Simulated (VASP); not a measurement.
Write the native input for VASP 6.6.1 that does the following.

* Task: single point
* Functional: PBEsol
* Potentials or basis: VASP PAW PBE potentials, release 64 (B, Cs_sv, Pb_d, Br)
* Cutoff: 520 eV
* k mesh: 1 × 1 × 1, shifted
* Occupations: fermi-dirac, width 0.05 eV
* Spin: no spin polarisation
* Dipole correction: no
* Further INCAR settings: LREAL = Auto; ALGO = Normal; EDIFF = 1e-07; NBANDS = 196; ISYM = 0

The structure of Cs3BPb4Br12 (a cell with a defect) lies in POSCAR:

```
Cs3BPb4Br12
1.0
   11.7633300000      0.0000000000      0.0000000000
    0.0000000000     11.7633300000      0.0000000000
    0.0000000000      0.0000000000     11.7633300000
B Cs Pb Br
2 6 8 24
Direct
    0.0736480000      0.8779520000      0.0864730000
    0.5782460000      0.6234380000      0.5789380000
    0.0088040000      0.0539650000      0.5003350000
    0.0367530000      0.4663860000      0.0004450000
    0.9454920000      0.5052870000      0.4941200000
    0.4472700000      0.9946400000      0.9954070000
    0.5338810000      0.0344040000      0.5026830000
    0.5149940000      0.4532810000      0.0004290000
    0.2549480000      0.2420830000      0.2427180000
    0.2579360000      0.2470270000      0.7423280000
    0.2561830000      0.7303890000      0.2690870000
    0.2364300000      0.7392030000      0.7441820000
    0.7578690000      0.2512420000      0.2406760000
    0.7548350000      0.2602580000      0.7432010000
    0.7334700000      0.7584080000      0.2444740000
    0.7579110000      0.7683230000      0.7693620000
    0.2409660000      0.2284880000      0.9912510000
    0.2768440000      0.2212020000      0.4895410000
    0.2326560000      0.7672890000      0.0118770000
    0.1733050000      0.7277540000      0.5047390000
    0.7783770000      0.2830100000      0.9896660000
    0.7474410000      0.2623060000      0.4912840000
    0.6696390000      0.7617600000      0.0026630000
    0.7369580000      0.7376150000      0.5103670000
    0.0075100000      0.2881440000      0.2737460000
    0.0061330000      0.2937470000      0.7166510000
    0.0029240000      0.7285520000      0.2041460000
    0.9933160000      0.6869640000      0.7738570000
    0.5059890000      0.2082110000      0.2146490000
    0.5075910000      0.2145630000      0.7766930000
    0.4920040000      0.8140780000      0.2739150000
    0.5044990000      0.7669020000      0.6977370000
    0.1862650000      0.9737340000      0.2318900000
    0.2466430000      0.9922400000      0.7296690000
    0.2819010000      0.4857660000      0.2095190000
    0.2818570000      0.4971910000      0.7911730000
    0.7810410000      0.0013880000      0.2858590000
    0.7784340000      0.0140530000      0.7160270000
    0.7411570000      0.5064910000      0.2361000000
    0.6906660000      0.5246110000      0.7261250000
```

The input as run:

INCAR

```
ALGO = Normal ; EDIFF = 1E-7
ENCUT = 520 ; GGA = PS
ISIF = 2 ; ISMEAR = -1
ISYM = 0 ; LASPH = True
LCHARG = False ; LREAL = Auto
LWAVE = False ; NBANDS = 196
NELM = 100 ; PREC = Accurate
SIGMA = 0.05
```

KPOINTS

```
Automatic mesh
0
Gamma
  1 1 1
  0.25 0.25 0.25
```

Potentials or basis: VASP PAW PBE potentials, release 64 (B, Cs_sv, Pb_d, Br).

Run with:

```console
$ cat potpaw_PBE.64/B/POTCAR potpaw_PBE.64/Cs_sv/POTCAR potpaw_PBE.64/Pb_d/POTCAR potpaw_PBE.64/Br/POTCAR > POTCAR
$ mpirun -np 1 vasp_std > vasp.out
```

It gave:

```
Pressure               : -0.5 GPa
Largest force          : 0.042 eV/Å
Band gap on the k mesh : 1.85 eV
```

Caveat: the PAW data sets were made with another functional, which shifts forces and pressure a little; spin-orbit coupling is left out, which moves the levels of the heavy elements.

Wall time 56 min on 1 thread of AMD EPYC 7R13 Processor (Zen 3) (shared host), peak memory 1.8 GiB.
